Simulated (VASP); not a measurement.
# Cu (Fm-3m) in VASP: elastic constants with LDA

Aim: the elastic constants of Cu with LDA.

All numbers are computed with VASP 6.6.1; they aren't measurements. Logs are shortened: lines on timing, memory, paths and dates and some standing lists are left out, and cuts for length are marked.

## 1. The cell of the first run

The structure is cubic, space group Fm-3m (No. 225). The conventional cell has a = 3.506 Å, b = 3.506 Å, c = 3.506 Å, α = 90.00°, β = 90.00°, γ = 90.00°. Cu (site symmetry m-3m) has 12 Cu at 2.48 Å within 3.3 Å.

## 2. Elastic constants, LDA

The input, INCAR:

```
SYSTEM = Cu
ALGO = Normal
EDIFF = 1E-8
ENCUT = 600
IBRION = 6
ISIF = 3
ISMEAR = -1
LASPH = .True.
LCHARG = .False.
LREAL = .False.
LWAVE = .False.
NELM = 60
NFREE = 2
NSW = 1
POTIM = 0.015
PREC = Accurate
SIGMA = 0.1
```

The input, KPOINTS:

```
k-points
0
Gamma
  26 26 26
  0 0 0
```

The input, POSCAR:

```
Cu
1.0
    0.0000000000      1.7530912390      1.7530912390
    1.7530912390      0.0000000000      1.7530912390
    1.7530912390      1.7530912390      0.0000000000
Cu
1
Direct
    0.0000000000      0.0000000000      0.0000000000
```

Potentials or basis: VASP PAW LDA potentials, release 64 (Cu).

The run is started by

```console
$ cat potpaw_LDA.64/Cu/POTCAR > POTCAR
$ mpirun -np 1 vasp_std > vasp.out
```

OUTCAR:

```text
SYSTEM = Cu
   EDIFF = 1E-8
   ENCUT = 600
   IBRION = 6
   ISIF = 3
   ISMEAR = -1
   LASPH = .True.
   LREAL = .False.
   NELM = 60
   NFREE = 2
   NSW = 1
   POTIM = 0.015
   PREC = Accurate

 ion  position               nearest neighbor table
   1  0.000  0.000  0.000-

  LATTYP: Found a face centered cubic cell.
 ALAT       =     3.5061824780

  Lattice vectors:

 A1 = (   0.0000000000,   1.7530912390,   1.7530912390)
 A2 = (   1.7530912390,   0.0000000000,   1.7530912390)
 A3 = (   1.7530912390,   1.7530912390,   0.0000000000)

Analysis of symmetry for initial positions (statically):
=====================================================================
 Subroutine PRICEL returns:
 Original cell was already a primitive cell.

 Routine SETGRP: Setting up the symmetry group for a
 face centered cubic supercell.

 Subroutine GETGRP returns: Found 48 space group operations
 (whereof 48 operations were pure point group operations)
 out of a pool of 48 trial point group operations.

The static configuration has the point symmetry O_h .

Analysis of symmetry for dynamics (positions and initial velocities):
=====================================================================
 Subroutine PRICEL returns:
 Original cell was already a primitive cell.

 Routine SETGRP: Setting up the symmetry group for a
 face centered cubic supercell.

 Subroutine GETGRP returns: Found 48 space group operations
 (whereof 48 operations were pure point group operations)
 out of a pool of 48 trial point group operations.

The dynamic configuration has the point symmetry O_h .

 Subroutine INISYM returns: Found 48 space group operations
 (whereof 48 operations are pure point group operations),
 and found     1 'primitive' translations

----------------------------------------------------------------------------------------

                                     Primitive cell

  volume of cell :      10.7757

  direct lattice vectors                    reciprocal lattice vectors
     0.000000000  1.753091239  1.753091239    -0.285210484  0.285210484  0.285210484
     1.753091239  0.000000000  1.753091239     0.285210484 -0.285210484  0.285210484
     1.753091239  1.753091239  0.000000000     0.285210484  0.285210484 -0.285210484

  length of vectors
     2.479245406  2.479245406  2.479245406     0.493999048  0.493999048  0.493999048

  position of ions in fractional coordinates (direct lattice)
     0.000000000  0.000000000  0.000000000

  ion indices of the primitive-cell ions
   primitive index   ion index
                 1           1

----------------------------------------------------------------------------------------

 KPOINTS: k-points

Automatic generation of k-mesh.
 Grid dimensions read from file:
 generate k-points for:   26   26   26

 Generating k-lattice:

  Cartesian coordinates                     Fractional coordinates (reciprocal lattice)
    -0.010969634  0.010969634  0.010969634     0.038461538  0.000000000  0.000000000
     0.010969634 -0.010969634  0.010969634     0.000000000  0.038461538  0.000000000
     0.010969634  0.010969634 -0.010969634     0.000000000  0.000000000  0.038461538

  Length of vectors
     0.018999963  0.018999963  0.018999963

  Shift w.r.t. Gamma in fractional coordinates (k-lattice)
     0.000000000  0.000000000  0.000000000

 Subroutine IBZKPT returns following result:
 ===========================================

 Found    511 irreducible k-points:

 Following reciprocal coordinates:
            Coordinates               Weight
  0.000000  0.000000  0.000000      1.000000
  0.038462  0.000000  0.000000      8.000000
  0.076923  0.000000  0.000000      8.000000
  0.115385  0.000000  0.000000      8.000000
  0.153846  0.000000  0.000000      8.000000
  0.192308  0.000000  0.000000      8.000000
[... 16 lines left out ...]
  0.346154  0.038462  0.000000     24.000000
  0.384615  0.038462  0.000000     24.000000
 [... further k-points ...]
[... 21 lines left out ...]
   NSW    =     49    number of steps for IOM
   IBRION =      6    ionic relax: 0-MD 1-quasi-New 2-CG
   NFREE  =      2    steps in history (QN), initial steepest desc. (CG)
   ISIF   =      3    stress and relaxation
   ISYM   =      2    0-nonsym 1-usesym 2-fastsym
   POTIM  = 0.0150    time-step for ionic-motion
   TEBEG  =    0.0;   TEEND  =   0.0 temperature during run
   PSTRESS=    0.0 pullay stress
   NELECT =      11.0000    total number of electrons
   NUPDOWN=      -1.0000    fix difference up-down
   EMIN   =  10.00;   EMAX   =-10.00  energy-range for DOS
   EFERMI =   0.00;   METHOD = LEGACY
   ISMEAR =    -1;   SIGMA  =   0.10  broadening in eV -4-tet -1-fermi 0-gaus
   EFERMI_NEDOS =   21; number of points for ismear=-14 and -15
   IALGO  =     38    algorithm
   IMIX   =      4    mixing-type and parameters
     AMIX     =   0.40;   BMIX     =  1.00
     AMIX_MAG =   1.60;   BMIX_MAG =  1.00
  volume/ion in A,a.u.               =      10.78        72.72
  Fermi-wavevector in a.u.,A,eV,Ry     =   1.648382  3.114990 36.969252  2.717163
  Thomas-Fermi vector in A             =   2.737681
   LORBIT       =      0    0 simple, 1 ext, 2 COOP (PROOUT), +10 PAW based schemes
   GGA     = CA    functional components
   LHFCALC =     F    Hartree Fock is set to
   AEXX    =    0.0000 exact exchange contribution
   IVDW    =     0    specifies the selected vdW correction
   LEPSILON=     F    determine dielectric tensor
   LRPA    =     F    only Hartree local field effects (RPA)
 finite differences with symmetry
 non-spin polarized calculation
  energy-cutoff  :      600.00
  volume of cell :       10.78
 maximum number of plane-waves:       370
   NGX =  9   NGY =  9   NGZ =  9

--------------------------------------- Ionic step        1  -------------------------------------------

 number of electron      10.9999992 magnetization

 Free energy of the ion-electron system (eV)
  ---------------------------------------------------
  ext. energy  EPLUGINS =         0.00000000
  ---------------------------------------------------
  free energy    TOTEN  =        -4.71118829 eV

  energy without entropy =       -4.70233867  energy(sigma->0) =       -4.70676348

------------------------ aborting loop because EDIFF is reached ----------------------------------------

  FORCE on cell =-STRESS in cart. coord.  units (eV):
  Direction    XX          YY          ZZ          XY          YZ          ZX
  --------------------------------------------------------------------------------------
  -------------------------------------------------------------------------------------
  Total        0.1972751      0.1972751      0.1972751      0.0000000     -0.0000000      0.0000000
  in kB       29.3318402     29.3318402     29.3318402      0.0000000     -0.0000000      0.0000000
  external PRESSURE =      29.3318402 kB  Pullay stress =       0.0000000 kB
[... 86 lines left out ...]
  FREE ENERGIE OF THE ION-ELECTRON SYSTEM (eV)
  ---------------------------------------------------
  free  energy   TOTEN  =        -4.7063330397 eV

  energy  without entropy=       -4.6975296643  energy(sigma->0) =       -4.70193135

[... ionic steps 4 to 12 ...]

--------------------------------------- Ionic step       13  -------------------------------------------

 number of electron      10.9999994 magnetization

------------------------ aborting loop because EDIFF is reached ----------------------------------------
[... 65 lines left out ...]
--------------------------------------- Ionic step       15  -------------------------------------------

 number of electron      10.9999997 magnetization

 Free energy of the ion-electron system (eV)
  ---------------------------------------------------
  ext. energy  EPLUGINS =         0.00000000
  ---------------------------------------------------
  free energy    TOTEN  =        -4.71119139 eV

  energy without entropy =       -4.70234172  energy(sigma->0) =       -4.70676656

 E-fermi :   8.5707     XC(G=0): -13.6474

 val. band max:        8.5553585424   @ k =   0.4615   0.2308   0.0000
 cond. band min:       8.5707176962   @ k =  -0.4615   0.1154   0.0385
 fundamental gap:      0.0153591538
 Fermi energy:         8.5706587710

 k-point     1 :       0.0000    0.0000    0.0000
  band No.  band energies     occupation
      1      -1.5230      2.00000
      2       5.1728      2.00000
      3       5.1728      2.00000
      4       5.1728      2.00000
      5       6.1380      2.00000
      6       6.1380      2.00000
      7      31.9468      0.00000
      8      35.1534      0.00000
      9      35.1534      0.00000
[... 265 lines left out ...]
 k-point    24 :       0.3846    0.0385    0.0000
  band No.  band energies     occupation
      1       2.4661      2.00000
      2       5.1993      2.00000
      3       5.2459      2.00000
      4       5.4888      2.00000
      5       6.6491      2.00000
      6       6.6569      2.00000
      7      16.1381      0.00000
      8      30.5481      0.00000
      9      30.9548      0.00000

 [... further k-points ...]

------------------------ aborting loop because EDIFF is reached ----------------------------------------

  FORCE on cell =-STRESS in cart. coord.  units (eV):
  Direction    XX          YY          ZZ          XY          YZ          ZX
  --------------------------------------------------------------------------------------
  -------------------------------------------------------------------------------------
  Total        0.1969431      0.1969431      0.1969431      0.0000000      0.0000000      0.0000000
  in kB       29.2824809     29.2824809     29.2824809      0.0000000      0.0000000      0.0000000
  external PRESSURE =      29.2824809 kB  Pullay stress =       0.0000000 kB
[... 16 lines left out ...]
  FREE ENERGIE OF THE ION-ELECTRON SYSTEM (eV)
  ---------------------------------------------------
  free  energy   TOTEN  =        -4.7111913900 eV

  energy  without entropy=       -4.7023417212  energy(sigma->0) =       -4.70676656

 INTERNAL STRAIN TENSORS FROM STRAINED CELLS
 ============================================

 INTERNAL STRAIN TENSOR FOR ION    1 for displacements in x,y,z  (eV/Angst):
          X           Y           Z          XY          YZ          ZX
  --------------------------------------------------------------------------------
  x    -0.00000     0.00000    -0.00000    -0.00000     0.00000     0.00000
  y     0.00000     0.00000    -0.00000    -0.00000     0.00000     0.00000
  z    -0.00000    -0.00000     0.00000     0.00000     0.00000     0.00000

 INTERNAL STRAIN TENSORS FROM DISPLACED ATOMS
 ============================================

 INTERNAL STRAIN TENSOR FOR ION    1 for displacements in x,y,z  (eV/Angst):
          X           Y           Z          XY          YZ          ZX
  --------------------------------------------------------------------------------
  x     0.00000     0.00000     0.00000     0.00000     0.00000     0.00000
  y     0.00000     0.00000     0.00000     0.00000     0.00000     0.00000
  z     0.00000     0.00000     0.00000     0.00000     0.00000     0.00000

 Eigenvectors and eigenvalues of the dynamical matrix
 ----------------------------------------------------

   1 f  =    0.000000 THz     0.000000 2PiTHz    0.000000 cm-1     0.000000 meV
             X         Y         Z           dx          dy          dz
      0.000000  0.000000  0.000000     1.000000    0.000000    0.000000

   2 f  =    0.000000 THz     0.000000 2PiTHz    0.000000 cm-1     0.000000 meV
             X         Y         Z           dx          dy          dz
      0.000000  0.000000  0.000000     0.000000    1.000000    0.000000

   3 f  =    0.000000 THz     0.000000 2PiTHz    0.000000 cm-1     0.000000 meV
             X         Y         Z           dx          dy          dz
      0.000000  0.000000  0.000000     0.000000    0.000000    1.000000

--------------------------------------------------------------------------------------------------------

 ELASTIC MODULI CONTR FROM IONIC RELAXATION (kBar)
 Direction    XX          YY          ZZ          XY          YZ          ZX
 --------------------------------------------------------------------------------
 XX           0.0000      0.0000      0.0000      0.0000      0.0000      0.0000
 YY           0.0000      0.0000      0.0000      0.0000      0.0000      0.0000
 ZZ           0.0000      0.0000      0.0000      0.0000      0.0000      0.0000
 XY           0.0000      0.0000      0.0000      0.0000      0.0000      0.0000
 YZ           0.0000      0.0000      0.0000      0.0000      0.0000      0.0000
 ZX           0.0000      0.0000      0.0000      0.0000      0.0000      0.0000
 --------------------------------------------------------------------------------

 TOTAL ELASTIC MODULI (kBar)
 Direction    XX          YY          ZZ          XY          YZ          ZX
 --------------------------------------------------------------------------------
 XX        2423.5168   1717.5267   1717.5267     -0.0000      0.0000     -0.0000
 YY        1717.5267   2423.5168   1717.5267      0.0000      0.0000      0.0000
 ZZ        1717.5267   1717.5267   2423.5168      0.0000      0.0000      0.0000
 XY          -0.0000      0.0000      0.0000   1067.6741      0.0000      0.0000
 YZ           0.0000      0.0000      0.0000      0.0000   1067.6741     -0.0000
 ZX          -0.0000      0.0000      0.0000      0.0000     -0.0000   1067.6741
 --------------------------------------------------------------------------------
```

Run time: 19 min. Hardware: 1 thread of Intel Xeon 6975P-C (Granite Rapids), shared host; peak memory 1.1 GiB.

What came out:

```yaml
Elastic_constants_C11_C12_C44: 245, 175, 107 GPa
Voigt_bulk_modulus: 198 GPa
```

Elastic tensor in Voigt notation (GPa, in the Cartesian axes of the cell as first typed):
```
245 175 175   0   0   0
175 245 175   0   0   0
175 175 245   0   0   0
  0   0   0 107   0   0
  0   0   0   0 107   0
  0   0   0   0   0 107
```

Clamped-ion elastic tensor (GPa):
```
245 175 175   0   0   0
175 245 175   0   0   0
175 175 245   0   0   0
  0   0   0 107   0   0
  0   0   0   0 107   0
  0   0   0   0   0 107
```

On the elastic constants: the cell is under a pressure of 2.9 GPa, the mean of the first three numbers on OUTCAR's first "in kB" line. By the convention of its IBRION = 6 tables, VASP leaves the pressure out of the nine constants of the upper-left block (C11, C12, …, C33). The slopes of stress against strain, which give the moduli and decide stability, include it. So 2.9 GPa was added to those nine, and the others, such as C44, are unchanged. That makes C11 245 GPa in place of 242, and the Voigt bulk modulus 198 GPa in place of 195. The table in the OUTCAR excerpt is as VASP printed it.

Caveat: the cell is under stress, which shifts elastic constants.
